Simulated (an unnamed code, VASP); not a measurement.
**Two plane-wave programs on YSe**

The input INCAR:

```
ALGO = Normal
EDIFF = 1E-8
ENCUT = 400
GGA_COMPAT = F
ISIF = 2
ISMEAR = -1
LASPH = T
LCHARG = F
LEFG = T
LREAL = F
LWAVE = F
NBANDS = 16
NELM = 120
PREC = Accurate
SIGMA = 0.03
```

The input KPOINTS:

```
k-points
0
Gamma
  7 7 7
```

POSCAR

```
YSe
1.0
   -0.0575000000      2.8462500000      2.8462500000
    2.8462500000     -0.0575000000      2.8462500000
    2.8462500000      2.8462500000     -0.0575000000
Y Se
1 1
Direct
    0.0000000000      0.0000000000      0.0000000000
    0.5000000000      0.5000000000      0.5000000000
```

Input for the unnamed code:

```yaml
crystal:
  lattice:
    - [-0.0575, 2.84625, 2.84625]
    - [2.84625, -0.0575, 2.84625]
    - [2.84625, 2.84625, -0.0575]
  atoms:
    - { symbol: "Y", position: [0.0, 0.0, 0.0] }
    - { symbol: Se, position: [0.5, 0.5, 0.5] }
kpoints:
  mp_grid: { grid: [7, 7, 7] }
scf:
  occupations: { method: fermi_dirac, width: 0.03 }
hamiltonian:
  xc: lda
  pseudopotentials: { kind: paw }
output:
  forces: true
  stress: true
  eigenvalues: true
  efg: { contact_densities: true }
```

Change from the starting cell: equal xy, yz and zx shear strains of -2 %.

Alike in both runs: task electric field gradients; functional LDA; k mesh 7 × 7 × 7; occupations fermi-dirac, width 0.03 eV; no spin polarisation.

```csv
,VASP,unnamed code
version,VASP 6.6.1,unnamed code
potentials or method,"VASP PAW LDA potentials, release 64 (Y_sv, Se)","PAW with the unnamed code's default frozen-core files, scalar-relativistic"
plane-wave cutoff (eV),400,420
valence electrons in the cell,17,27
```

```tsv
	VASP	unnamed code	unnamed code less VASP
pressure (GPa)	-4.5	-4.6	-0.10
traceless stress, the component that is largest in VASP (GPa)	0.29	0.29	+0.002
size of Vzz on the site where it differs most (V/Å²)	9.0	9.3	+0.24
```

LDA's correlation is that of Perdew and Zunger in VASP and of Perdew and Wang (1992) in the unnamed code. VASP's potentials hold 17 valence electrons a cell and the unnamed code's 27, so a difference there can come from the potentials and not from the codes.

Run times:

|  | unnamed code | VASP |
| --- | --- | --- |
| wall time | 3.5 s | not given |
| run on | 1 thread | 1 core |
| processor | Arm Neoverse V2 | Intel Xeon 8481C |
| launch command | `dft run input.yaml --threads 1 --pin off --max-ram 3072MiB --backend cpu --events-out ev --progress --plain --runs-dir out` | `mpirun -np 1 vasp_std > vasp.out` |

Each time is that of a single run on a host shared with other jobs, which can slow it. A time includes anything else that the run computed. The unnamed code was a development build.
